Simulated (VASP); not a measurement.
# Na2S (P6_3/mmc) in VASP: settings compared

The runs below take Na2S through single point, with PBE-based global hybrid with 40 % exact exchange, B3LYP.

Everything below comes from runs of VASP 6.6.1. Logs are shortened: lines on timing, memory, paths and dates and some standing lists are left out, and cuts for length are marked.

## (1) The cell of the first run

Symmetry: P6_3/mmc, No. 194, hexagonal system. Conventional cell: a = 4.439 Å, b = 4.439 Å, c = 5.784 Å, α = 90.00°, β = 90.00°, γ = 120.00°. Na (site symmetry -3m) has 8 Na at 2.89 to 2.94 Å and 6 S at 2.94 Å within 3.8 Å. Within 3.4 Å of Na (site symmetry -6m2) lie 5 S at 2.56 to 2.89 Å and 6 Na at 2.94 Å. S (site symmetry -6m2) has 11 Na at 2.56 to 2.94 Å within 3.4 Å.

## (2) Single point, PBE-based global hybrid with 40 % exact exchange

Input file POSCAR:

```
Na2S
1.0
    4.4386880047      0.0000000000      0.0000000000
   -2.2193440023      3.8440165716      0.0000000000
    0.0000000000      0.0000000000      5.7841544225
Na S
4 2
Direct
    0.0000000000      0.0000000000      0.0000000000
    0.0000000000      0.0000000000      0.5000000000
    0.3333333333      0.6666666667      0.7500000000
    0.6666666667      0.3333333333      0.2500000000
    0.3333333333      0.6666666667      0.2500000000
    0.6666666667      0.3333333333      0.7500000000
```

Input file INCAR.step1:

```
  PREC = Accurate
  ENCUT = 400
  EDIFF = 1E-5
  ISMEAR = 0
  SIGMA = 0.05
  LREAL = F
  LASPH = T
  NELM = 120
  ALGO = Normal
  ISIF = 2
  LWAVE = T
  NBANDS = 29
  GGA = PE
  GGA_COMPAT = F
```

Input file INCAR.step2:

```
  PREC = Accurate
  ENCUT = 400
  EDIFF = 1E-6
  ISMEAR = 0
  SIGMA = 0.05
  LREAL = F
  LASPH = T
  NELM = 120
  ALGO = Normal
  ISIF = 2
  LWAVE = F
  LCHARG = T
  GGA = PE
  LHFCALC = T
  AEXX = 0.4
  PRECFOCK = Normal
  LELF = T
  LVHAR = T
  NBANDS = 29
  ISTART = 1
  GGA_COMPAT = F
```

Input file KPOINTS:

```
regular mesh
0
Gamma
  4 4 2
```

Potentials or basis: VASP PAW PBE potentials, release 64 (Na_pv, S).

Launch:

```sh
cat potpaw_PBE.64/Na_pv/POTCAR potpaw_PBE.64/S/POTCAR > POTCAR
cp INCAR.step1 INCAR
mpirun -np 1 vasp_std > vasp.out
cp INCAR.step2 INCAR
mpirun -np 1 vasp_std > vasp.out
```

OUTCAR:

```text
PREC = Accurate
   ENCUT = 400
   EDIFF = 1E-6
   ISMEAR = 0
   LREAL = F
   LASPH = T
   NELM = 120
   ISIF = 2
   GGA = PE
   LHFCALC = T
   AEXX = 0.4
   PRECFOCK = Normal
   ISTART = 1

 ion  position               nearest neighbor table
   1  0.000  0.000  0.000-
   2  0.000  0.000  0.500-
   3  0.333  0.667  0.750-   6 2.56   6 2.56   6 2.56
   4  0.667  0.333  0.250-   5 2.56   5 2.56   5 2.56
   5  0.333  0.667  0.250-   4 2.56   4 2.56   4 2.56
   6  0.667  0.333  0.750-   3 2.56   3 2.56   3 2.56

  LATTYP: Found a hexagonal cell.
 ALAT       =     4.4386880047
 C/A-ratio  =     1.3031225480

  Lattice vectors:

 A1 = (   4.4386880047,   0.0000000000,   0.0000000000)
 A2 = (  -2.2193440023,   3.8440165716,   0.0000000000)
 A3 = (   0.0000000000,   0.0000000000,   5.7841544225)

Analysis of symmetry for initial positions (statically):
=====================================================================
 Subroutine PRICEL returns:
 Original cell was already a primitive cell.

 Routine SETGRP: Setting up the symmetry group for a
 hexagonal supercell.

 Subroutine GETGRP returns: Found 24 space group operations
 (whereof 12 operations were pure point group operations)
 out of a pool of 24 trial point group operations.

The static configuration has the point symmetry D_3d.
 The point group associated with its full space group is D_6h.

Analysis of symmetry for dynamics (positions and initial velocities):
=====================================================================
 Subroutine PRICEL returns:
 Original cell was already a primitive cell.

 Routine SETGRP: Setting up the symmetry group for a
 hexagonal supercell.

 Subroutine GETGRP returns: Found 24 space group operations
 (whereof 12 operations were pure point group operations)
 out of a pool of 24 trial point group operations.

The dynamic configuration has the point symmetry D_3d.
 The point group associated with its full space group is D_6h.

 Subroutine INISYM returns: Found 24 space group operations
 (whereof 12 operations are pure point group operations),
 and found     1 'primitive' translations

[... 90 lines left out ...]
   NFREE  =      0    steps in history (QN), initial steepest desc. (CG)
   ISIF   =      2    stress and relaxation
   ISYM   =      3    0-nonsym 1-usesym 2-fastsym
   POTIM  = 0.5000    time-step for ionic-motion
   TEBEG  =    0.0;   TEEND  =   0.0 temperature during run
   PSTRESS=    0.0 pullay stress
   NELECT =      40.0000    total number of electrons
   NUPDOWN=      -1.0000    fix difference up-down
   EMIN   =  10.00;   EMAX   =-10.00  energy-range for DOS
   EFERMI =   0.00;   METHOD = LEGACY
   ISMEAR =     0;   SIGMA  =   0.05  broadening in eV -4-tet -1-fermi 0-gaus
   EFERMI_NEDOS =   21; number of points for ismear=-14 and -15
   IALGO  =     38    algorithm
   IMIX   =      1    mixing-type and parameters
     AMIX     =   0.40;   BMIX     =  1.00
     AMIX_MAG =   1.60;   BMIX_MAG =  1.00
  volume/ion in A,a.u.               =      16.45       111.00
  Fermi-wavevector in a.u.,A,eV,Ry     =   1.211532  2.289464 19.970767  1.467810
  Thomas-Fermi vector in A             =   2.347045
   LORBIT       =      0    0 simple, 1 ext, 2 COOP (PROOUT), +10 PAW based schemes
   GGA     = PE    functional components
   LHFCALC =     T    Hartree Fock is set to
   PRECFOCK=normal    Normal, Fast or Accurate (Low or Medium for compatibility)
   ENCUT4O =  -1.0   cutoff for four orbital integrals eV
   NKREDX  =     1    reduce k-point grid by
   NKREDY  =     1    reduce k-point grid by
   NKREDZ  =     1    reduce k-point grid by
   AEXX    =    0.4000 exact exchange contribution
   HFSCREEN=    0.0000 screening length (either q_TF or 0.3 A-1)
   HFSCREENC=   0.0000 screening length for correlation (either q_TF or 0.3 A-1)
   ENCUTFOCK=  -1.0 apply spherical cutoff to Coloumb kernel
   IVDW    =     0    specifies the selected vdW correction
   LEPSILON=     F    determine dielectric tensor
   LRPA    =     F    only Hartree local field effects (RPA)
 non-spin polarized calculation
 Gauss-broadening in eV      SIGMA  =   0.05
  energy-cutoff  :      400.00
  volume of cell :       98.69
 maximum number of plane-waves:      1808
 NGX is ok and might be reduce to    30
  NGX = 24; NGY = 24; NGZ = 30

 number of electron      40.0000011 magnetization

 Free energy of the ion-electron system (eV)
  ---------------------------------------------------
  ext. energy  EPLUGINS =         0.00000000
  ---------------------------------------------------
  free energy    TOTEN  =       -26.73117660 eV

  energy without entropy =      -26.73117660  energy(sigma->0) =      -26.73117660

 E-fermi :   1.7856     XC(G=0):  -6.2201

 val. band max:        1.4978060291   @ k =   0.0000   0.0000   0.0000
 cond. band min:       6.8494892079   @ k =   0.0000   0.0000   0.0000
 fundamental gap:      5.3516831788
 Fermi energy:         1.7855681766

 k-point     1 :       0.0000    0.0000    0.0000
  band No.  band energies     occupation
      1     -26.2178      2.00000
      2     -26.0519      2.00000
      3     -26.0519      2.00000
      4     -26.0209      2.00000
      5     -26.0198      2.00000
      6     -26.0198      2.00000
[... 245 lines left out ...]
     28      12.8911      0.00000
     29      14.8599      0.00000

------------------------ aborting loop because EDIFF is reached ----------------------------------------

  FORCE on cell =-STRESS in cart. coord.  units (eV):
  Direction    XX          YY          ZZ          XY          YZ          ZX
  --------------------------------------------------------------------------------------
  -------------------------------------------------------------------------------------
  Total        5.2243791      5.2243791      5.4711815      0.0000000      0.0000000      0.0000000
  in kB       84.8136033     84.8136033     88.8202434      0.0000000      0.0000000      0.0000000
  external PRESSURE =      86.1491500 kB  Pullay stress =       0.0000000 kB

 VOLUME and BASIS-vectors are now :
 -----------------------------------------------------------------------------
  energy-cutoff  :      400.00
  volume of cell :       98.69
      direct lattice vectors                 reciprocal lattice vectors
     4.438688005  0.000000000  0.000000000     0.225291798  0.130072280  0.000000000
    -2.219344002  3.844016572  0.000000000     0.000000000  0.260144560  0.000000000
     0.000000000  0.000000000  5.784154423     0.000000000  0.000000000  0.172886117

 POSITION                                       TOTAL-FORCE (eV/Angst)
 -----------------------------------------------------------------------------------
      0.00000      0.00000      0.00000        -0.000000      0.000000      0.000000
      0.00000      0.00000      2.89208        -0.000000      0.000000      0.000000
     -0.00000      2.56268      4.33812         0.000000      0.000000     -0.000000
      2.21934      1.28134      1.44604        -0.000000     -0.000000     -0.000000
     -0.00000      2.56268      1.44604         0.000000      0.000000      0.000000
      2.21934      1.28134      4.33812        -0.000000     -0.000000      0.000000
 -----------------------------------------------------------------------------------
    total drift:                                0.000000     -0.000001      0.000000

  FREE ENERGIE OF THE ION-ELECTRON SYSTEM (eV)
  ---------------------------------------------------
  free  energy   TOTEN  =       -26.7311766033 eV

  energy  without entropy=      -26.7311766033  energy(sigma->0) =      -26.73117660
```

OUTCAR.step1:

```text
PREC = Accurate
   ENCUT = 400
   EDIFF = 1E-5
   ISMEAR = 0
   LREAL = F
[... 477 lines left out ...]
     -0.00000      2.56268      4.33812         0.000000     -0.000000      0.000000
      2.21934      1.28134      1.44604         0.000000      0.000000      0.000000
     -0.00000      2.56268      1.44604         0.000000      0.000000      0.000000
      2.21934      1.28134      4.33812        -0.000000     -0.000000      0.000000
 -----------------------------------------------------------------------------------
    total drift:                               -0.000000      0.000000     -0.000000

  FREE ENERGIE OF THE ION-ELECTRON SYSTEM (eV)
  ---------------------------------------------------
  free  energy   TOTEN  =       -18.6364522599 eV

  energy  without entropy=      -18.6364522599  energy(sigma->0) =      -18.63645226
```

OSZICAR.step1:

```text
N       E                     dE             d eps       ncg     rms          rms(c)
DAV:   1     0.371359278497E+03    0.37136E+03   -0.18283E+04   464   0.141E+03
DAV:   2     0.148476097149E+02   -0.35651E+03   -0.34503E+03   477   0.393E+02
DAV:   3    -0.188936186763E+02   -0.33741E+02   -0.33438E+02   545   0.130E+02
DAV:   4    -0.199961793653E+02   -0.11026E+01   -0.11005E+01   543   0.232E+01
DAV:   5    -0.200221000682E+02   -0.25921E-01   -0.25916E-01   588   0.356E+00    0.573E+00
DAV:   6    -0.187886408732E+02    0.12335E+01   -0.19853E+00   620   0.106E+01    0.439E+00
DAV:   7    -0.186475902056E+02    0.14105E+00   -0.49111E-01   649   0.365E+00    0.314E+00
DAV:   8    -0.186404986684E+02    0.70915E-02   -0.65048E-02   512   0.219E+00    0.190E+00
DAV:   9    -0.186367007969E+02    0.37979E-02   -0.72765E-03   529   0.820E-01    0.789E-01
DAV:  10    -0.186364150951E+02    0.28570E-03   -0.15530E-03   625   0.307E-01    0.224E-01
DAV:  11    -0.186364463611E+02   -0.31266E-04   -0.14097E-04   660   0.102E-01    0.136E-02
DAV:  12    -0.186364522599E+02   -0.58988E-05   -0.98741E-06   360   0.306E-02
   1 F= -.18636452E+02 E0= -.18636452E+02  d E =-.145022E-20
```

It took 8.3 min on 1 thread of Intel Xeon 6975P-C (Granite Rapids), shared host; peak memory 0.19 GiB.

Results:

```
Free energy            : -26.7312 eV
Pressure               : 8.6 GPa
Band gap on the k mesh : 5.35 eV
```

Caveat: the k points lie up to 0.54 Å⁻¹ apart; the PAW data sets were made with another functional, which shifts forces and pressure a little.

## (3) Single point, B3LYP

POSCAR is that of step 2.

Input file INCAR.step1:

```
PREC = Accurate
ENCUT = 400
EDIFF = 1E-5
ISMEAR = 0
SIGMA = 0.05
LREAL = False
LASPH = True
NELM = 120
ALGO = Normal
ISIF = 2
LWAVE = True
LCHARG = False
GGA = PE
NBANDS = 29
GGA_COMPAT = False
```

Input file INCAR.step2:

```
PREC = Accurate
ENCUT = 400
EDIFF = 1E-6
ISMEAR = 0
SIGMA = 0.05
LREAL = False
LASPH = True
NELM = 120
ALGO = Normal
ISIF = 2
LWAVE = False
LCHARG = False
GGA = B3
LHFCALC = True
AEXX = 0.2
AGGAX = 0.72
AGGAC = 0.81
ALDAC = 0.19
PRECFOCK = Normal
ISTART = 1
NBANDS = 29
GGA_COMPAT = False
```

Input file KPOINTS:

```
Automatic mesh
0
Gamma
  4 4 2
```

Potentials or basis: VASP PAW PBE potentials, release 64 (Na_pv, S).

Launch:

```sh
cat potpaw_PBE.64/Na_pv/POTCAR potpaw_PBE.64/S/POTCAR > POTCAR
cp INCAR.step1 INCAR
mpirun -np 1 vasp_std > vasp.out
cp INCAR.step2 INCAR
mpirun -np 1 vasp_std > vasp.out
```

It took 10 min on 1 thread of Intel Xeon 6975P-C (Granite Rapids), shared host; peak memory 0.19 GiB.

It converged, with:

* Free energy: -21.1999 eV
* Pressure: 10.5 GPa
* Band gap on the k mesh: 3.97 eV

Stress tensor (GPa, compression positive):
```
10.27  0.00  0.00
 0.00 10.27  0.00
 0.00  0.00 10.87
```

Levels at points of the mesh, in eV from the valence-band top:
| k point | band 18 | band 19 | band 20 | band 21 | band 22 | band 23 |
| --- | --- | --- | --- | --- | --- | --- |
| (0.00, 0.00, 0.00) | -1.04 | -1.04 | 0.00 | 3.97 | 5.57 | 7.99 |
| (0.50, 0.00, 0.00) | -2.15 | -1.28 | -1.01 | 5.32 | 6.53 | 7.13 |
| (0.00, 0.00, 0.50) | -1.40 | -1.40 | -1.40 | 5.52 | 5.52 | 7.67 |
| (0.50, 0.00, 0.50) | -1.66 | -1.00 | -1.00 | 5.81 | 5.81 | 8.08 |

Caveat: the k points lie up to 0.54 Å⁻¹ apart; the PAW data sets were made with another functional, which shifts forces and pressure a little.
